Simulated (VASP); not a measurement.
Wanted: the native input for a VASP 6.6.1 run.

| Quantity | Value |
| --- | --- |
| Task | single point |
| Functional | PBE |
| Potentials or basis | VASP PAW PBE potentials, release 64 (Hf_pv, O) |
| Cutoff | 520 eV |
| k mesh | 4 × 4 × 4 |
| Occupations | gaussian, width 0.02 eV |
| Spin | no spin polarisation |
| Dipole correction | no |
| Further INCAR settings | ALGO = Normal; EDIFF = 1e-06; NBANDS = 56 |

The structure of HfO2 lies in POSCAR:

```
HfO2
1.0
    5.1609167906      0.0000000000     -0.0053389574
    0.0000000000      5.2121152801      0.0000000000
   -0.8931002980      0.0000000000      5.2769007137
Hf O
4 8
Direct
    0.2757342958      0.4570632201      0.7083729883
    0.7242657042      0.9570632201      0.7916270117
    0.7242657042      0.5429367799      0.2916270117
    0.2757342958      0.0429367799      0.2083729883
    0.4491832205      0.7427866293      0.9766468669
    0.5508167795      0.2427866293      0.5233531331
    0.5508167795      0.2572133707      0.0233531331
    0.4491832205      0.7572133707      0.4766468669
    0.0671205966      0.3286479047      0.3484179339
    0.9328794034      0.8286479047      0.1515820661
    0.9328794034      0.6713520953      0.6515820661
    0.0671205966      0.1713520953      0.8484179339
```

These files were run (other wordings do the same):

INCAR

```
SYSTEM = HfO2
PREC     = Accurate       ! precision mode
ENCUT    = 520            ! plane-wave cutoff, eV
EDIFF    = 1E-6           ! SCF threshold, eV
ISMEAR   = 0              ! smearing method
SIGMA    = 0.02           ! smearing width, eV
LREAL    = .FALSE.        ! projectors in reciprocal space
LASPH    = .TRUE.         ! aspherical terms in the spheres
NELM     = 100            ! most SCF steps
ALGO     = Normal         ! electronic algorithm
ISIF     = 2              ! what is computed and relaxed
LWAVE    = .FALSE.        ! write WAVECAR
LCHARG   = .FALSE.        ! write CHGCAR
GGA      = PE             ! functional
NBANDS   = 56             ! bands
```

KPOINTS

```
Automatic mesh
0
G
  4 4 4
  0 0 0
```

Potentials or basis: VASP PAW PBE potentials, release 64 (Hf_pv, O).

Launch:

```console
$ cat potpaw_PBE.64/Hf_pv/POTCAR potpaw_PBE.64/O/POTCAR > POTCAR
$ mpirun -np 1 vasp_std > vasp.out
```

Results of the run:

```yaml
Pressure: -3.0 GPa
Largest_force: 0.079 eV/Å
Band_gap_on_the_k_mesh: 4.00 eV (least direct gap 4.08 eV)
```

Caveat: the cell stands under tension; spin-orbit coupling is left out, which moves the levels of the heavy elements.

It took 3.3 min on 1 thread of Intel(R) Xeon(R) Platinum 8259CL CPU @ 2.50GHz (Skylake/Cascade Lake), with other jobs on the host, peak memory 0.34 GiB.
